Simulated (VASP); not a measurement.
# TiSi (Cmmm) in VASP: single point with PBEsol

Aim: the single point of TiSi with PBEsol.

All numbers are computed with VASP 6.6.1; they aren't measurements. Logs are shortened: lines on timing, memory, paths and dates and some standing lists are left out, and cuts for length are marked.

**1. The cell of the first run**

Symmetry: Cmmm, No. 65, orthorhombic system. Conventional cell: a = 3.685 Å, b = 4.385 Å, c = 3.848 Å, α = 90.00°, β = 90.00°, γ = 90.00°. Within 3.5 Å of Ti (site symmetry mmm) lie 8 Si at 2.66 to 2.92 Å and 4 Ti at 2.86 Å. Within 3.5 Å of Si (site symmetry mmm) lie 8 Ti at 2.66 to 2.92 Å and 4 Si at 2.86 Å.

**2. Single point, PBEsol (15.55 Å³/atom)**

INCAR

```
PREC = Accurate
ENCUT = 500
EDIFF = 1E-6
ISMEAR = 0
SIGMA = 0.1
LREAL = F
LASPH = T
NELM = 120
ALGO = Normal
ISIF = 2
LWAVE = F
LCHARG = F
GGA = PS
NBANDS = 42
GGA_COMPAT = F
```

KPOINTS

```
regular mesh
0
Gamma
  10 6 10
```

POSCAR

```
TiSi
1.0
    3.6850189992      0.0000000000      0.0000000000
    0.0000000000      7.6969471983      0.0000000000
    0.0000000000      0.0000000000      4.3845364881
Ti Si
4 4
Direct
    0.0000000000      0.5000000000      0.0507500000
    0.5000000000      0.5000000000      0.5507500000
    0.5000000000      0.0000000000      0.5507500000
    0.0000000000      0.0000000000      0.0507500000
    0.0000000000      0.7500000000      0.5507500000
    0.0000000000      0.2500000000      0.5507500000
    0.5000000000      0.2500000000      0.0507500000
    0.5000000000      0.7500000000      0.0507500000
```

Potentials or basis: VASP PAW PBE potentials, release 64 (Ti_sv, Si).

Run with:

```console
$ cat potpaw_PBE.64/Ti_sv/POTCAR potpaw_PBE.64/Si/POTCAR > POTCAR
$ mpirun -np 1 vasp_std > vasp.out
```

OUTCAR:

```text
PREC = Accurate
   ENCUT = 500
   EDIFF = 1E-6
   ISMEAR = 0
   LREAL = F
   LASPH = T
   NELM = 120
   ISIF = 2
   GGA = PS

 ion  position               nearest neighbor table
   1  0.000  0.500  0.051-   7 2.66   8 2.66   7 2.66   8 2.66   2 2.86   2 2.86   2 2.86   2 2.86
                             6 2.92   5 2.92   5 2.92   6 2.92
   2  0.500  0.500  0.551-   5 2.66   6 2.66   5 2.66   6 2.66   1 2.86   1 2.86   1 2.86   1 2.86
                             8 2.92   7 2.92   7 2.92   8 2.92
   3  0.500  0.000  0.551-   5 2.66   6 2.66   5 2.66   6 2.66   4 2.86   4 2.86   4 2.86   4 2.86
                             8 2.92   7 2.92   7 2.92   8 2.92
   4  0.000  0.000  0.051-   7 2.66   8 2.66   7 2.66   8 2.66   3 2.86   3 2.86   3 2.86   3 2.86
                             6 2.92   5 2.92   5 2.92   6 2.92
   5  0.000  0.750  0.551-   2 2.66   3 2.66   2 2.66   3 2.66   8 2.86   8 2.86   8 2.86   8 2.86
                             1 2.92   1 2.92   4 2.92   4 2.92
   6  0.000  0.250  0.551-   2 2.66   3 2.66   2 2.66   3 2.66   7 2.86   7 2.86   7 2.86   7 2.86
                             1 2.92   1 2.92   4 2.92   4 2.92
   7  0.500  0.250  0.051-   1 2.66   4 2.66   1 2.66   4 2.66   6 2.86   6 2.86   6 2.86   6 2.86
                             3 2.92   2 2.92   3 2.92   2 2.92
   8  0.500  0.750  0.051-   1 2.66   4 2.66   1 2.66   4 2.66   5 2.86   5 2.86   5 2.86   5 2.86
                             3 2.92   2 2.92   3 2.92   2 2.92

  LATTYP: Found a simple orthorhombic cell.
 ALAT       =     3.6850189992
 B/A-ratio  =     1.1898273765
 C/A-ratio  =     2.0887130297

  Lattice vectors:

 A1 = (  -3.6850189992,   0.0000000000,   0.0000000000)
 A2 = (   0.0000000000,   0.0000000000,   4.3845364881)
 A3 = (   0.0000000000,   7.6969471983,   0.0000000000)

Analysis of symmetry for initial positions (statically):
=====================================================================
 Subroutine PRICEL returns following result:

  LATTYP: Found a base centered orthorhombic cell.
 ALAT       =     3.6850189992
 B/A-ratio  =     1.1898273765
 C/A-ratio  =     1.0443565148

  Lattice vectors:

 A1 = (   1.8425094996,   0.0000000000,   2.1922682440)
 A2 = (   1.8425094996,   0.0000000000,  -2.1922682441)
 A3 = (   0.0000000000,   3.8484735991,   0.0000000000)

   4 primitive cells build up your supercell.

 Routine SETGRP: Setting up the symmetry group for a
 simple orthorhombic supercell.

 Subroutine GETGRP returns: Found  8 space group operations
 (whereof  4 operations were pure point group operations)
 out of a pool of  8 trial point group operations.

The static configuration has the point symmetry C_2v.
 The point group associated with its full space group is D_2h.

Analysis of symmetry for dynamics (positions and initial velocities):
=====================================================================
 Subroutine PRICEL returns following result:

  LATTYP: Found a base centered orthorhombic cell.
 ALAT       =     3.6850189992
 B/A-ratio  =     1.1898273765
 C/A-ratio  =     1.0443565148

  Lattice vectors:

 A1 = (   1.8425094996,   0.0000000000,   2.1922682440)
 A2 = (   1.8425094996,   0.0000000000,  -2.1922682441)
 A3 = (   0.0000000000,   3.8484735991,   0.0000000000)

   4 primitive cells build up your supercell.

 Routine SETGRP: Setting up the symmetry group for a
 simple orthorhombic supercell.

 Subroutine GETGRP returns: Found  8 space group operations
 (whereof  4 operations were pure point group operations)
 out of a pool of  8 trial point group operations.

The dynamic configuration has the point symmetry C_2v.
 The point group associated with its full space group is D_2h.

 Subroutine INISYM returns: Found  8 space group operations
 (whereof  4 operations are pure point group operations),
 and found     4 'primitive' translations

----------------------------------------------------------------------------------------

                                     Primitive cell

  volume of cell :      31.0901

  direct lattice vectors                    reciprocal lattice vectors
     1.842509500  0.000000000  2.192268244     0.271369021  0.000000000  0.228074279
     1.842509500  0.000000000 -2.192268244     0.271369021  0.000000000 -0.228074279
     0.000000000  3.848473599  0.000000000     0.000000000  0.259843279  0.000000000

  length of vectors
     2.863718092  2.863718092  3.848473599     0.354484164  0.354484164  0.259843279

  position of ions in fractional coordinates (direct lattice)
     0.050750000  0.949250000  0.000000000
     0.550750000  0.449250000  0.500000000

  ion indices of the primitive-cell ions
   primitive index   ion index
                 1           1
                 2           5

----------------------------------------------------------------------------------------

 KPOINTS: regular mesh

Automatic generation of k-mesh.
 Grid dimensions read from file:
 generate k-points for:   10    6   10

 Generating k-lattice:

  Cartesian coordinates                     Fractional coordinates (reciprocal lattice)
     0.027136902  0.000000000  0.000000000     0.100000000  0.000000000  0.000000000
     0.000000000  0.021653607  0.000000000     0.000000000  0.166666667  0.000000000
     0.000000000  0.000000000  0.022807428     0.000000000  0.000000000  0.100000000

  Length of vectors
     0.027136902  0.021653607  0.022807428

  Shift w.r.t. Gamma in fractional coordinates (k-lattice)
     0.000000000  0.000000000  0.000000000

 Subroutine IBZKPT returns following result:
 ===========================================

 Found    144 irreducible k-points:

 Following reciprocal coordinates:
            Coordinates               Weight
  0.000000  0.000000  0.000000      1.000000
  0.100000  0.000000  0.000000      2.000000
  0.200000  0.000000  0.000000      2.000000
  0.300000  0.000000  0.000000      2.000000
  0.400000  0.000000  0.000000      2.000000
  0.500000  0.000000  0.000000      1.000000
[... 16 lines left out ...]
  0.400000  0.500000  0.000000      2.000000
  0.500000  0.500000  0.000000      1.000000
 [... further k-points ...]
   k-points           NKPTS =    144   k-points in BZ     NKDIM =    144   number of bands    NBANDS=     42
   number of dos      NEDOS =    301   number of ions     NIONS =      8
   total plane-waves  NPLWV =  50176
   dimension x,y,z NGX =    28 NGY =   56 NGZ =   32
   dimension x,y,z NGXF=    56 NGYF=  112 NGZF=   64
   ions per type =               4   4
   NGX,Y,Z   is equivalent  to a cutoff of  12.63, 12.10, 12.13 a.u.
   NGXF,Y,Z  is equivalent  to a cutoff of  25.26, 24.19, 24.27 a.u.
 SYSTEM =  unknown system
   PREC   = accura    normal or accurate (medium, high low for compatibility)
   ISTART =      0    job   : 0-new  1-cont  2-samecut
   ICHARG =      2    charge: 1-file 2-atom 10-const
   ISPIN  =      1    spin polarized calculation?
   LNONCOLLINEAR =      F non collinear calculations
   LSORBIT =      F    spin-orbit coupling
   LASPH  =      T    aspherical Exc in radial PAW
   ENCUT  =  500.0 eV  36.75 Ry    6.06 a.u.   6.72 14.03  7.99*2*pi/ulx,y,z
   NELM   =    120;   NELMIN=  2; NELMDL= -5     # of ELM steps
   EDIFF  = 0.1E-05   stopping-criterion for ELM
   LREAL  =      F    real-space projection
   EDIFFG = 0.1E-04   stopping-criterion for IOM
   NSW    =      0    number of steps for IOM
   IBRION =     -1    ionic relax: 0-MD 1-quasi-New 2-CG
   NFREE  =      0    steps in history (QN), initial steepest desc. (CG)
   ISIF   =      2    stress and relaxation
   ISYM   =      2    0-nonsym 1-usesym 2-fastsym
   POTIM  = 0.5000    time-step for ionic-motion
   TEBEG  =    0.0;   TEEND  =   0.0 temperature during run
   PSTRESS=    0.0 pullay stress
   NELECT =      64.0000    total number of electrons
   NUPDOWN=      -1.0000    fix difference up-down
   EMIN   =  10.00;   EMAX   =-10.00  energy-range for DOS
   EFERMI =   0.00;   METHOD = LEGACY
   ISMEAR =     0;   SIGMA  =   0.10  broadening in eV -4-tet -1-fermi 0-gaus
   EFERMI_NEDOS =   21; number of points for ismear=-14 and -15
   IALGO  =     38    algorithm
   IMIX   =      4    mixing-type and parameters
     AMIX     =   0.40;   BMIX     =  1.00
     AMIX_MAG =   1.60;   BMIX_MAG =  1.00
  volume/ion in A,a.u.               =      15.55       104.90
  Fermi-wavevector in a.u.,A,eV,Ry     =   1.311920  2.479170 23.417468  1.721135
  Thomas-Fermi vector in A             =   2.442349
   LORBIT       =      0    0 simple, 1 ext, 2 COOP (PROOUT), +10 PAW based schemes
   GGA     = PS    functional components
   LHFCALC =     F    Hartree Fock is set to
   AEXX    =    0.0000 exact exchange contribution
   IVDW    =     0    specifies the selected vdW correction
   LEPSILON=     F    determine dielectric tensor
   LRPA    =     F    only Hartree local field effects (RPA)
 non-spin polarized calculation
 Gauss-broadening in eV      SIGMA  =   0.10
  energy-cutoff  :      500.00
  volume of cell :      124.36
 maximum number of plane-waves:      3180
 NGX is ok and might be reduce to    28
   NGX = 13   NGY = 29   NGZ = 15

 number of electron      63.9999998 magnetization

 Free energy of the ion-electron system (eV)
  ---------------------------------------------------
  ext. energy  EPLUGINS =         0.00000000
  ---------------------------------------------------
  free energy    TOTEN  =       -60.91576462 eV

  energy without entropy =      -60.89153224  energy(sigma->0) =      -60.90364843

 E-fermi :   9.2547     XC(G=0): -11.5582

 val. band max:        9.2536554727   @ k =   0.1000   0.5000   0.2000
 cond. band min:       9.2578794442   @ k =   0.5000   0.3333   0.1000
 fundamental gap:      0.0042239715
 Fermi energy:         9.2546514566

 k-point     1 :       0.0000    0.0000    0.0000
  band No.  band energies     occupation
      1     -47.3226      2.00000
      2     -47.3212      2.00000
      3     -47.2226      2.00000
      4     -47.2215      2.00000
      5     -23.8478      2.00000
      6     -23.8149      2.00000
[... 34 lines left out ...]
     41      11.8691      0.00000
     42      11.9367      0.00000

 k-point     2 :       0.1000    0.0000    0.0000
  band No.  band energies     occupation
      1     -47.3200      2.00000
      2     -47.3185      2.00000
      3     -47.2248      2.00000
      4     -47.2237      2.00000
      5     -23.8444      2.00000
      6     -23.8103      2.00000
[... 34 lines left out ...]
     41      11.8139      0.00000
     42      11.9183      0.00000

 k-point     3 :       0.2000    0.0000    0.0000
  band No.  band energies     occupation
      1     -47.3124      2.00000
      2     -47.3110      2.00000
      3     -47.2314      2.00000
      4     -47.2303      2.00000
      5     -23.8349      2.00000
      6     -23.8022      2.00000
[... 34 lines left out ...]
     41      11.6926      0.00000
     42      11.7308      0.00000

 k-point     4 :       0.3000    0.0000    0.0000
  band No.  band energies     occupation
      1     -47.3007      2.00000
      2     -47.2994      2.00000
      3     -47.2419      2.00000
      4     -47.2408      2.00000
      5     -23.8206      2.00000
      6     -23.7899      2.00000
[... 844 lines left out ...]
     41      11.6440      0.00000
     42      11.6649      0.00000

 k-point    23 :       0.4000    0.5000    0.0000
  band No.  band energies     occupation
      1     -47.2856      2.00000
      2     -47.2856      2.00000
      3     -47.2548      2.00000
      4     -47.2548      2.00000
      5     -23.7891      2.00000
      6     -23.7891      2.00000
[... 34 lines left out ...]
     41      11.8727      0.00000
     42      11.8922      0.00000

 k-point    24 :       0.5000    0.5000    0.0000
  band No.  band energies     occupation
      1     -47.2700      2.00000
      2     -47.2700      2.00000
      3     -47.2700      2.00000
      4     -47.2700      2.00000
      5     -23.7721      2.00000
      6     -23.7721      2.00000
[... 34 lines left out ...]
     41      12.1729      0.00000
     42      12.1729      0.00000

 [... further k-points ...]

------------------------ aborting loop because EDIFF is reached ----------------------------------------

  FORCE on cell =-STRESS in cart. coord.  units (eV):
  Direction    XX          YY          ZZ          XY          YZ          ZX
  --------------------------------------------------------------------------------------
  -------------------------------------------------------------------------------------
  Total       -8.2842946     -8.2364376     -8.3345274      0.0000000      0.0000000      0.0000000
  in kB     -106.7294293   -106.1128723   -107.3765962      0.0000000      0.0000000      0.0000000
  external PRESSURE =    -106.7396326 kB  Pullay stress =       0.0000000 kB

 VOLUME and BASIS-vectors are now :
 -----------------------------------------------------------------------------
  energy-cutoff  :      500.00
  volume of cell :      124.36
      direct lattice vectors                 reciprocal lattice vectors
     3.685018999  0.000000000  0.000000000     0.271369021  0.000000000  0.000000000
     0.000000000  7.696947198  0.000000000     0.000000000  0.129921640  0.000000000
     0.000000000  0.000000000  4.384536488     0.000000000  0.000000000  0.228074279

 POSITION                                       TOTAL-FORCE (eV/Angst)
 -----------------------------------------------------------------------------------
      0.00000      3.84847      0.22252        -0.000000      0.000000      0.000000
      1.84251      3.84847      2.41478        -0.000000     -0.000000      0.000000
      1.84251      0.00000      2.41478         0.000000     -0.000000      0.000000
      0.00000      0.00000      0.22252         0.000000     -0.000000     -0.000000
      0.00000      5.77271      2.41478         0.000000      0.000000      0.000000
      0.00000      1.92424      2.41478         0.000000     -0.000000      0.000000
      1.84251      1.92424      0.22252         0.000000      0.000000      0.000000
      1.84251      5.77271      0.22252         0.000000      0.000000      0.000000
 -----------------------------------------------------------------------------------
    total drift:                                0.000000      0.000000      0.000084

  FREE ENERGIE OF THE ION-ELECTRON SYSTEM (eV)
  ---------------------------------------------------
  free  energy   TOTEN  =       -60.9157646208 eV

  energy  without entropy=      -60.8915322412  energy(sigma->0) =      -60.90364843
```

It took 11 min on 1 thread of Oxide Virtual Turin-like, shared host; peak memory 0.55 GiB.

Results:

- Free energy: -60.9158 eV
- Pressure: -10.7 GPa
- Band gap on the k mesh: zero (bands 32 and 33 overlap by 0.74 eV)

Levels at points of the mesh, in eV from the Fermi level:
```csv
k point,band 28,band 29,band 30,band 31,band 32,band 33,band 34,band 35,band 36,band 37
"(0.00, 0.00, 0.00)",-1.29,-1.15,-0.94,-0.70,-0.66,-0.17,0.46,0.65,1.52,1.61
"(0.50, 0.00, 0.00)",-2.16,-2.04,-2.04,-0.47,-0.47,-0.03,-0.03,0.67,0.67,1.32
"(0.00, 0.50, 0.00)",-1.27,-0.81,-0.81,0.01,0.01,0.50,0.50,0.58,0.58,0.89
"(0.50, 0.50, 0.00)",-2.22,-1.61,-1.61,-1.61,-1.61,0.23,0.23,0.23,0.23,1.87
"(0.00, 0.00, 0.50)",-1.55,-0.62,-0.62,0.38,0.38,0.61,0.61,0.72,0.72,0.82
"(0.50, 0.00, 0.50)",-2.55,-1.64,-1.64,-0.80,-0.80,1.37,1.37,1.59,1.59,1.65
"(0.00, 0.50, 0.50)",-1.25,-0.42,-0.42,-0.42,-0.42,0.61,0.61,0.61,0.61,0.75
"(0.50, 0.50, 0.50)",-2.57,-0.96,-0.96,-0.96,-0.96,1.65,1.65,1.65,1.65,1.87
```

Caveat: the cell stands under tension; the PAW data sets were made with another functional, which shifts forces and pressure a little.
